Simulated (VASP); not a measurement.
Runs of VASP 6.6.1 on C. The structure is that of space group R-3m (No. 166), or close to it. The cells are those of the table. 

```csv
cell,gap on the mesh (eV),pressure (GPa),largest force (eV/Å)
"a = 10.696 Å, angles 13.9°, 10 atoms",(b),-32.1,0.06
"a = 10.684 Å, angles 13.1°, 10 atoms",4.05,(a),0.22
"a = 9.875 Å, angles 14.7°, 10 atoms",3.62,(c),0.75
"a = 10.145 Å, angles 14.2°, 10 atoms",4.17,14.6,0.23
```

Alike in all rows: task single point; level PBEsol; potentials or basis VASP PAW PBE potentials, release 64 (C); no spin polarisation; k mesh 12 × 12 × 12; cutoff (eV) 520; smearing gaussian 0.05 eV.

Task: Fill in the values left out.

Result: (a) 19.8; (b) 4.14; (c) 21.0.

Caveats: the PAW data sets were made with another functional, which shifts forces and pressure a little; the cell stands under tension (at least some runs); the stress differs along the axes, from -29 to 44 GPa (at least some runs); the stress differs along the axes, from -9 to 82 GPa (at least some runs); the stress differs along the axes, from 2 to 39 GPa (at least some runs).

A k mesh can miss the band edges.

Cost: 3 of the runs behind this (PBEsol single point; inputs of 10 atoms) needed 37 to 42 min of wall time each, on one MPI rank of AMD EPYC 9R45 (Zen 5). Launch command: `mpirun -np 1 vasp_std > vasp.out`. The hosts were shared with other jobs, which can slow a run.
